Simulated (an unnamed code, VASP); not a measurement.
**One calculation of PtSe2, two programs**

```
CELL_PARAMETERS angstrom
3.72865 0.00000 0.00000
-1.86433 3.22911 0.00000
0.00000 0.00000 5.38270
ATOMIC_POSITIONS crystal
Pt 0.00000 0.00000 0.00000
Se 0.33333 0.66667 0.24173
Se 0.66667 0.33333 0.75827
```

Change from the starting cell: uniaxial_z strain +2.0%.

Alike in both runs: task single point; functional PBE; k mesh 12 × 12 × 6; occupations fermi-dirac, width 0.02 eV; no spin polarisation.

```csv
,VASP,unnamed code
version,VASP 6.6.1,unnamed code
potentials or method,"VASP PAW PBE potentials, release 64 (Pt, Se)","plane waves, PAW"
plane-wave cutoff (eV),500,420
valence electrons in the cell,22,50
```

```csv
,VASP,unnamed code,unnamed code less VASP
pressure (GPa),3.3,3.3,+0.02
"traceless stress, the component that is largest in VASP (GPa)",-1.01,-1.00,+0.003
rms of the force components (eV/Å),0.076,0.075,-0.0010
```

Atom by atom the forces differ by 0.001 eV/Å (rms over components). VASP's potentials hold 22 valence electrons a cell and the unnamed code's 50, so a difference there can come from the potentials and not from the codes.

Neither program's run includes spin-orbit coupling.

Time and hardware:

- unnamed code: 3.7 s of wall time on 2 threads of an AMD EPYC 7R13 (Zen 3), started by `dft run input.yaml --threads 2 --pin off --max-ram 29491MiB --backend cpu --events-out ev --progress --plain --runs-dir out`.

Each time is that of a single run on a host shared with other jobs, which can slow it. A time includes anything else that the run computed. The unnamed code was a development build. These times show the scale of the cost.
